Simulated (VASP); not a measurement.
# ZrSi3O8 (Pmm2) in VASP: a series of runs

Aim: see how the results for ZrSi3O8 move with the level of theory and the settings. Levels: PBE, r2SCAN. Tasks: single point.

Program: VASP 6.6.1. These are calculated values, not measurements. Logs are shortened: lines on timing, memory, paths and dates and some standing lists are left out, and cuts for length are marked.

## Step 1: The cell of the first run

Symmetry: Pmm2, No. 25, orthorhombic system. The conventional cell has a = 3.470 Å, b = 5.814 Å, c = 5.746 Å, α = 90.00°, β = 90.00°, γ = 90.00°. Within 2.2 Å of Si (site symmetry mm2) lie 6 O at 1.64 to 2.04 Å. Within 2.2 Å of Si (site symmetry m) lie 6 O at 1.66 to 2.15 Å. O (site symmetry mm2) has 2 Si at 1.66 Å within 2.2 Å. O (site symmetry mm2) has 4 Si at 1.80 to 2.15 Å and 5 O at 2.43 to 2.44 Å within 2.5 Å. O (site symmetry m) has 3 Si at 1.83 to 2.04 Å and 1 Zr at 2.41 Å and 4 O at 2.44 to 2.46 Å within 2.5 Å. Within 2.2 Å of O (site symmetry m) lie 1 Si at 1.64 Å and 1 Zr at 1.89 Å. O (site symmetry mm2) has 2 Si at 1.76 Å and 1 O at 2.33 Å within 2.4 Å. O (site symmetry mm2) has 2 Si at 2.01 Å and 2 Zr at 2.02 Å and 5 O at 2.33 to 2.46 Å within 2.7 Å.

## Step 2: Single point, PBE

Input file INCAR:

```
PREC = Accurate
ENCUT = 520
EDIFF = 1E-6
ISMEAR = -1
SIGMA = 0.02
LREAL = F
LASPH = T
NELM = 80
ALGO = Normal
ISIF = 2
LWAVE = F
LCHARG = T
GGA = PE
LELF = T
LVHAR = T
NBANDS = 48
```

Input file KPOINTS:

```
regular mesh
0
Gamma
  8 4 4
```

Input file POSCAR:

```
ZrSi3O8
1.0
    3.4697024656      0.0000000000      0.0000000000
    0.0000000000      5.8136427820      0.0000000000
    0.0000000000      0.0000000000      5.7462848018
Si O Zr
3 8 1
Direct
    0.0000000000      0.0000000000      0.0788971749
    0.5000000000      0.2474282254      0.4418811448
    0.5000000000      0.7525717746      0.4418811448
    0.5000000000      0.0000000000      0.5856404572
    0.5000000000      0.0000000000      0.1629772796
    0.0000000000      0.2343396780      0.3430558725
    0.0000000000      0.2054119249      0.8838223534
    0.5000000000      0.5000000000      0.6093523415
    0.5000000000      0.5000000000      0.2036128958
    0.0000000000      0.7656603220      0.3430558725
    0.0000000000      0.7945880751      0.8838223534
    0.0000000000      0.5000000000      0.0220011094
```

Potentials or basis: VASP PAW PBE potentials, release 64 (Si, O, Zr_sv).

Command:

```
$ cat potpaw_PBE.64/Si/POTCAR potpaw_PBE.64/O/POTCAR potpaw_PBE.64/Zr_sv/POTCAR > POTCAR
$ mpirun -np 1 vasp_std > vasp.out
```

OUTCAR:

```text
PREC = Accurate
   ENCUT = 520
   EDIFF = 1E-6
   ISMEAR = -1
   LREAL = F
   LASPH = T
   NELM = 80
   ISIF = 2
   GGA = PE

 ion  position               nearest neighbor table
   1  0.000  0.000  0.079-   7 1.64  11 1.64   5 1.80   5 1.80   6 2.04  10 2.04  12 2.93  12 2.93
                             2 3.07   2 3.07   3 3.07   3 3.07
   2  0.500  0.247  0.442-   4 1.66   8 1.76   6 1.83   6 1.83   9 2.01   5 2.15   3 2.88   3 2.94
                             1 3.07   1 3.07  12 3.31  12 3.31
   3  0.500  0.753  0.442-   4 1.66   8 1.76  10 1.83  10 1.83   9 2.01   5 2.15   2 2.88   2 2.94
                             1 3.07   1 3.07  12 3.31  12 3.31
   4  0.500  0.000  0.586-   2 1.66   3 1.66
   5  0.500  0.000  0.163-   1 1.80   1 1.80   3 2.15   2 2.15
   6  0.000  0.234  0.343-   2 1.83   2 1.83   1 2.04  12 2.41
   7  0.000  0.205  0.884-   1 1.64  12 1.89
   8  0.500  0.500  0.609-   2 1.76   3 1.76
   9  0.500  0.500  0.204-   2 2.01   3 2.01  12 2.02  12 2.02
  10  0.000  0.766  0.343-   3 1.83   3 1.83   1 2.04  12 2.41
  11  0.000  0.795  0.884-   1 1.64  12 1.89
  12  0.000  0.500  0.022-   7 1.89  11 1.89   9 2.02   9 2.02   6 2.41  10 2.41   1 2.93   1 2.93
                             3 3.31   2 3.31   3 3.31   2 3.31

  LATTYP: Found a simple orthorhombic cell.
 ALAT       =     3.4697024656
 B/A-ratio  =     1.6561318611
 C/A-ratio  =     1.6755450473

  Lattice vectors:

 A1 = (  -3.4697024656,   0.0000000000,   0.0000000000)
 A2 = (   0.0000000000,   0.0000000000,   5.7462848018)
 A3 = (   0.0000000000,   5.8136427820,   0.0000000000)

Analysis of symmetry for initial positions (statically):
=====================================================================
 Subroutine PRICEL returns:
 Original cell was already a primitive cell.

 Routine SETGRP: Setting up the symmetry group for a
 simple orthorhombic supercell.

 Subroutine GETGRP returns: Found  4 space group operations
 (whereof  4 operations were pure point group operations)
 out of a pool of  8 trial point group operations.

The static configuration has the point symmetry C_2v.

Analysis of symmetry for dynamics (positions and initial velocities):
=====================================================================
 Subroutine PRICEL returns:
 Original cell was already a primitive cell.

 Routine SETGRP: Setting up the symmetry group for a
 simple orthorhombic supercell.

 Subroutine GETGRP returns: Found  4 space group operations
 (whereof  4 operations were pure point group operations)
 out of a pool of  8 trial point group operations.

The dynamic configuration has the point symmetry C_2v.

 Subroutine INISYM returns: Found  4 space group operations
 (whereof  4 operations are pure point group operations),
 and found     1 'primitive' translations

----------------------------------------------------------------------------------------

                                     Primitive cell

  volume of cell :     115.9118

  direct lattice vectors                    reciprocal lattice vectors
     3.469702466  0.000000000  0.000000000     0.288209150  0.000000000  0.000000000
     0.000000000  5.813642782  0.000000000     0.000000000  0.172009192  0.000000000
     0.000000000  0.000000000  5.746284802     0.000000000  0.000000000  0.174025485

  length of vectors
     3.469702466  5.813642782  5.746284802     0.288209150  0.172009192  0.174025485

  position of ions in fractional coordinates (direct lattice)
     0.000000000  0.000000000  0.078897175
     0.500000000  0.247428225  0.441881145
     0.500000000  0.752571775  0.441881145
     0.500000000  0.000000000  0.585640457
     0.500000000  0.000000000  0.162977280
     0.000000000  0.234339678  0.343055873
     0.000000000  0.205411925  0.883822353
     0.500000000  0.500000000  0.609352341
     0.500000000  0.500000000  0.203612896
     0.000000000  0.765660322  0.343055873
     0.000000000  0.794588075  0.883822353
     0.000000000  0.500000000  0.022001109

  ion indices of the primitive-cell ions
   primitive index   ion index
                 1           1
                 2           2
                 3           3
                 4           4
                 5           5
                 6           6
                 7           7
                 8           8
                 9           9
                10          10
                11          11
                12          12

----------------------------------------------------------------------------------------

 KPOINTS: regular mesh

Automatic generation of k-mesh.
 Grid dimensions read from file:
 generate k-points for:    8    4    4

 Generating k-lattice:

  Cartesian coordinates                     Fractional coordinates (reciprocal lattice)
     0.036026144  0.000000000  0.000000000     0.125000000  0.000000000  0.000000000
     0.000000000  0.043002298  0.000000000     0.000000000  0.250000000  0.000000000
     0.000000000  0.000000000  0.043506371     0.000000000  0.000000000  0.250000000

  Length of vectors
     0.036026144  0.043002298  0.043506371

  Shift w.r.t. Gamma in fractional coordinates (k-lattice)
     0.000000000  0.000000000  0.000000000

 Subroutine IBZKPT returns following result:
 ===========================================

 Found     45 irreducible k-points:

 Following reciprocal coordinates:
            Coordinates               Weight
  0.000000  0.000000  0.000000      1.000000
  0.125000  0.000000  0.000000      2.000000
  0.250000  0.000000  0.000000      2.000000
  0.375000  0.000000  0.000000      2.000000
  0.500000  0.000000  0.000000      1.000000
  0.000000  0.250000  0.000000      2.000000
[... 16 lines left out ...]
  0.250000  0.250000  0.250000      8.000000
  0.375000  0.250000  0.250000      8.000000
 [... further k-points ...]
   k-points           NKPTS =     45   k-points in BZ     NKDIM =     45   number of bands    NBANDS=     48
   number of dos      NEDOS =    301   number of ions     NIONS =     12
   total plane-waves  NPLWV =  64512
   dimension x,y,z NGX =    28 NGY =   48 NGZ =   48
   dimension x,y,z NGXF=    56 NGYF=   96 NGZF=   96
   ions per type =               3   8   1
   NGX,Y,Z   is equivalent  to a cutoff of  13.42, 13.73, 13.89 a.u.
   NGXF,Y,Z  is equivalent  to a cutoff of  26.83, 27.45, 27.77 a.u.
 SYSTEM =  unknown system
   PREC   = accura    normal or accurate (medium, high low for compatibility)
   ISTART =      0    job   : 0-new  1-cont  2-samecut
   ICHARG =      2    charge: 1-file 2-atom 10-const
   ISPIN  =      1    spin polarized calculation?
   LNONCOLLINEAR =      F non collinear calculations
   LSORBIT =      F    spin-orbit coupling
   LASPH  =      T    aspherical Exc in radial PAW
   ENCUT  =  520.0 eV  38.22 Ry    6.18 a.u.   6.45 10.81 10.68*2*pi/ulx,y,z
   NELM   =     80;   NELMIN=  2; NELMDL= -5     # of ELM steps
   EDIFF  = 0.1E-05   stopping-criterion for ELM
   LREAL  =      F    real-space projection
   EDIFFG = 0.1E-04   stopping-criterion for IOM
   NSW    =      0    number of steps for IOM
   IBRION =     -1    ionic relax: 0-MD 1-quasi-New 2-CG
   NFREE  =      0    steps in history (QN), initial steepest desc. (CG)
   ISIF   =      2    stress and relaxation
   ISYM   =      2    0-nonsym 1-usesym 2-fastsym
   POTIM  = 0.5000    time-step for ionic-motion
   TEBEG  =    0.0;   TEEND  =   0.0 temperature during run
   PSTRESS=    0.0 pullay stress
   NELECT =      72.0000    total number of electrons
   NUPDOWN=      -1.0000    fix difference up-down
   EMIN   =  10.00;   EMAX   =-10.00  energy-range for DOS
   EFERMI =   0.00;   METHOD = LEGACY
   ISMEAR =    -1;   SIGMA  =   0.02  broadening in eV -4-tet -1-fermi 0-gaus
   EFERMI_NEDOS =   21; number of points for ismear=-14 and -15
   IALGO  =     38    algorithm
   IMIX   =      4    mixing-type and parameters
     AMIX     =   0.40;   BMIX     =  1.00
     AMIX_MAG =   1.60;   BMIX_MAG =  1.00
  volume/ion in A,a.u.               =       9.66        65.18
  Fermi-wavevector in a.u.,A,eV,Ry     =   1.396829  2.639623 26.546733  1.951130
  Thomas-Fermi vector in A             =   2.520144
   LORBIT       =      0    0 simple, 1 ext, 2 COOP (PROOUT), +10 PAW based schemes
   GGA     = PE    functional components
   LHFCALC =     F    Hartree Fock is set to
   AEXX    =    0.0000 exact exchange contribution
   IVDW    =     0    specifies the selected vdW correction
   LEPSILON=     F    determine dielectric tensor
   LRPA    =     F    only Hartree local field effects (RPA)
 non-spin polarized calculation
  energy-cutoff  :      520.00
  volume of cell :      115.91
 maximum number of plane-waves:      3144
 NGX is ok and might be reduce to    28
   NGX = 13   NGY = 21   NGZ = 21

 number of electron      71.9999986 magnetization

 Free energy of the ion-electron system (eV)
  ---------------------------------------------------
  ext. energy  EPLUGINS =         0.00000000
  ---------------------------------------------------
  free energy    TOTEN  =       -94.26824689 eV

  energy without entropy =      -94.26824689  energy(sigma->0) =      -94.26824689

 E-fermi :   6.3990     XC(G=0): -11.3612

 val. band max:        5.8268555689   @ k =   0.5000   0.0000   0.5000
 cond. band min:       9.5251005615   @ k =   0.0000   0.0000   0.0000
 fundamental gap:      3.6982449926
 Fermi energy:         6.3989880212

 k-point     1 :       0.0000    0.0000    0.0000
  band No.  band energies     occupation
      1     -41.3576      2.00000
      2     -20.1192      2.00000
      3     -19.8573      2.00000
      4     -19.5257      2.00000
      5     -14.9312      2.00000
      6     -13.0424      2.00000
[... 40 lines left out ...]
     47      16.0126      0.00000
     48      16.2779      0.00000

 k-point     2 :       0.1250    0.0000    0.0000
  band No.  band energies     occupation
      1     -41.3535      2.00000
      2     -20.1137      2.00000
      3     -19.8736      2.00000
      4     -19.5949      2.00000
      5     -14.8098      2.00000
      6     -12.9802      2.00000
[... 40 lines left out ...]
     47      16.1338      0.00000
     48      16.3932      0.00000

 k-point     3 :       0.2500    0.0000    0.0000
  band No.  band energies     occupation
      1     -41.3436      2.00000
      2     -20.1002      2.00000
      3     -19.9868      2.00000
      4     -19.6753      2.00000
      5     -14.4618      2.00000
      6     -12.8333      2.00000
[... 40 lines left out ...]
     47      16.4474      0.00000
     48      16.6822      0.00000

 k-point     4 :       0.3750    0.0000    0.0000
  band No.  band energies     occupation
      1     -41.3336      2.00000
      2     -20.1626      2.00000
      3     -20.0867      2.00000
      4     -19.6778      2.00000
      5     -13.9275      2.00000
      6     -12.7114      2.00000
[... 958 lines left out ...]
     47      16.1474      0.00000
     48      16.2826      0.00000

 k-point    23 :       0.2500    0.2500    0.2500
  band No.  band energies     occupation
      1     -41.3435      2.00000
      2     -20.1120      2.00000
      3     -19.9864      2.00000
      4     -19.6759      2.00000
      5     -14.2828      2.00000
      6     -13.2077      2.00000
[... 40 lines left out ...]
     47      16.1843      0.00000
     48      16.6121      0.00000

 k-point    24 :       0.3750    0.2500    0.2500
  band No.  band energies     occupation
      1     -41.3335      2.00000
      2     -20.1611      2.00000
      3     -20.0976      2.00000
      4     -19.6780      2.00000
      5     -13.7786      2.00000
      6     -12.9353      2.00000
[... 40 lines left out ...]
     47      16.2490      0.00000
     48      16.8047      0.00000

 [... further k-points ...]

------------------------ aborting loop because EDIFF is reached ----------------------------------------

  FORCE on cell =-STRESS in cart. coord.  units (eV):
  Direction    XX          YY          ZZ          XY          YZ          ZX
  --------------------------------------------------------------------------------------
  -------------------------------------------------------------------------------------
  Total        5.1046488      5.8552043      4.9503612      0.0000000      0.0000000      0.0000000
  in kB       70.5584007     80.9328645     68.4257781      0.0000000      0.0000000      0.0000000
  external PRESSURE =      73.3056811 kB  Pullay stress =       0.0000000 kB

 VOLUME and BASIS-vectors are now :
 -----------------------------------------------------------------------------
  energy-cutoff  :      520.00
  volume of cell :      115.91
      direct lattice vectors                 reciprocal lattice vectors
     3.469702466  0.000000000  0.000000000     0.288209150  0.000000000  0.000000000
     0.000000000  5.813642782  0.000000000     0.000000000  0.172009192  0.000000000
     0.000000000  0.000000000  5.746284802     0.000000000  0.000000000  0.174025485

 POSITION                                       TOTAL-FORCE (eV/Angst)
 -----------------------------------------------------------------------------------
      0.00000      0.00000      0.45337        -0.000000      0.000000      0.352549
      1.73485      1.43846      2.53917        -0.000000      0.076154     -0.106647
      1.73485      4.37518      2.53917        -0.000000     -0.076154     -0.106647
      1.73485      0.00000      3.36526        -0.000000      0.000000      0.474240
      1.73485      0.00000      0.93651        -0.000000      0.000000      0.002524
      0.00000      1.36237      1.97130        -0.000000      0.029796     -0.026429
      0.00000      1.19419      5.07869        -0.000000      0.117656     -0.457985
      1.73485      2.90682      3.50151        -0.000000      0.000000      0.335229
      1.73485      2.90682      1.17002        -0.000000      0.000000     -0.057604
      0.00000      4.45128      1.97130        -0.000000     -0.029796     -0.026429
      0.00000      4.61945      5.07869         0.000000     -0.117656     -0.457985
      0.00000      2.90682      0.12642        -0.000000      0.000000      0.075185
 -----------------------------------------------------------------------------------
    total drift:                                0.000000      0.000000     -0.000250

  FREE ENERGIE OF THE ION-ELECTRON SYSTEM (eV)
  ---------------------------------------------------
  free  energy   TOTEN  =       -94.2682468929 eV

  energy  without entropy=      -94.2682468929  energy(sigma->0) =      -94.26824689
```

Wall time 6 min (1 thread of AMD EPYC 7R43 (Zen 3), shared host); peak memory 0.31 GiB.

What came out:

```yaml
Free_energy: -94.2682 eV
Pressure: 7.3 GPa
Largest_force: 0.474 eV/Å
Band_gap_on_the_k_mesh: 3.70 eV (least direct gap 3.79 eV)
```

Forces on the atoms (eV/Å):
```
Si   0.000  0.000  0.353
Si   0.000  0.076 -0.107
Si   0.000 -0.076 -0.107
O    0.000  0.000  0.474
O    0.000  0.000  0.003
O    0.000  0.030 -0.026
O    0.000  0.118 -0.458
O    0.000  0.000  0.335
O    0.000  0.000 -0.058
O    0.000 -0.030 -0.026
O    0.000 -0.118 -0.458
Zr   0.000  0.000  0.075
```

Stress tensor (GPa, compression positive):
```
7.06 0.00 0.00
0.00 8.09 0.00
0.00 0.00 6.84
```

Levels at points of the mesh, in eV from the valence-band top:
```csv
k point,band 34,band 35,band 36,band 37,band 38,band 39
"(0.00, 0.00, 0.00)",-0.53,-0.29,-0.09,3.70,4.61,5.64
"(0.50, 0.00, 0.00)",-0.80,-0.47,-0.14,4.64,5.20,5.62
"(0.00, 0.50, 0.00)",-0.80,-0.72,-0.07,4.81,5.46,6.03
"(0.50, 0.50, 0.00)",-0.90,-0.77,-0.24,4.81,5.22,5.41
"(0.00, 0.00, 0.50)",-0.74,-0.42,-0.16,4.19,5.33,5.72
"(0.50, 0.00, 0.50)",-0.15,-0.14,0.00,4.96,5.13,5.59
"(0.00, 0.50, 0.50)",-0.69,-0.65,-0.63,4.84,5.43,6.08
"(0.50, 0.50, 0.50)",-0.62,-0.29,-0.09,5.04,5.28,5.36
```

Caveat: the cell stands under pressure. A k mesh can miss the band edges.

## Step 3: Single point, r2SCAN

POSCAR is that of step 2.

Input file INCAR.step1:

```
SYSTEM = ZrSi3O8
ALGO = Normal ; EDIFF = 1E-4
ENCUT = 520 ; GGA = PE
ISMEAR = -1 ; LASPH = .True.
LCHARG = .False. ; LREAL = .False.
LWAVE = .True. ; NBANDS = 48
NELM = 60 ; PREC = Accurate
SIGMA = 0.02
```

Input file INCAR.step2:

```
SYSTEM = ZrSi3O8
ALGO = Normal ; EDIFF = 1E-6
ENCUT = 520 ; ISIF = 2
ISMEAR = -1 ; ISTART = 1
LASPH = .True. ; LCHARG = .False.
LMIXTAU = .True. ; LREAL = .False.
LWAVE = .False. ; METAGGA = R2SCAN
NBANDS = 48 ; NELM = 60
PREC = Accurate ; SIGMA = 0.02
```

Input file KPOINTS:

```
k-points
0
Gamma
  6 4 4
  0 0 0
```

Potentials or basis: VASP PAW PBE potentials, release 64 (Si, O, Zr_sv).

Command:

```
$ cat potpaw_PBE.64/Si/POTCAR potpaw_PBE.64/O/POTCAR potpaw_PBE.64/Zr_sv/POTCAR > POTCAR
$ cp INCAR.step1 INCAR
$ mpirun -np 1 vasp_std > vasp.out
$ cp INCAR.step2 INCAR
$ mpirun -np 1 vasp_std > vasp.out
```

It took 16 min on 1 thread of AMD EPYC 7R43 (Zen 3), shared host; peak memory 0.33 GiB.

Results (log left out):

* Free energy: -129.6555 eV
* Pressure: 0.6 GPa
* Largest force: 0.089 eV/Å
* Band gap on the k mesh: 4.39 eV (least direct gap 4.48 eV)

Forces in eV/Å, atoms in the order of the input:
```
Si   0.000  0.000  0.051
Si   0.000  0.030  0.038
Si   0.000 -0.030  0.038
O    0.000  0.000  0.027
O    0.000  0.000  0.019
O    0.000 -0.004 -0.020
O    0.000 -0.008 -0.089
O    0.000  0.000  0.011
O    0.000  0.000  0.032
O    0.000  0.004 -0.020
O    0.000  0.008 -0.089
Zr   0.000  0.000  0.000
```

Stress tensor (GPa, compression positive):
```
0.22 0.00 0.00
0.00 1.18 0.00
0.00 0.00 0.25
```

Levels at points of the mesh, in eV from the valence-band top:
| k point | band 32 | band 33 | band 34 | band 35 | band 36 | band 37 | band 38 | band 39 | band 40 | band 41 |
| --- | --- | --- | --- | --- | --- | --- | --- | --- | --- | --- |
| (0.00, 0.00, 0.00) | -1.22 | -0.80 | -0.53 | -0.30 | -0.09 | 4.39 | 5.28 | 6.18 | 6.51 | 6.87 |
| (0.50, 0.00, 0.00) | -1.09 | -1.06 | -0.83 | -0.49 | -0.14 | 5.16 | 5.71 | 6.15 | 7.22 | 7.85 |
| (0.00, 0.50, 0.00) | -1.55 | -1.14 | -0.80 | -0.72 | -0.08 | 5.40 | 5.99 | 6.72 | 6.87 | 7.15 |
| (0.50, 0.50, 0.00) | -1.47 | -0.95 | -0.92 | -0.78 | -0.23 | 5.31 | 5.76 | 5.91 | 7.65 | 9.10 |
| (0.00, 0.00, 0.50) | -1.41 | -1.03 | -0.80 | -0.42 | -0.15 | 4.84 | 6.04 | 6.25 | 6.90 | 7.13 |
| (0.50, 0.00, 0.50) | -1.46 | -1.24 | -0.14 | -0.13 | 0.00 | 5.46 | 5.64 | 6.13 | 7.22 | 8.47 |
| (0.00, 0.50, 0.50) | -1.46 | -1.34 | -0.70 | -0.66 | -0.65 | 5.43 | 5.96 | 6.91 | 7.09 | 7.44 |
| (0.50, 0.50, 0.50) | -1.22 | -1.04 | -0.64 | -0.28 | -0.09 | 5.54 | 5.79 | 5.89 | 7.83 | 9.44 |

Caveat: the PAW data sets were made with another functional, which shifts forces and pressure a little.
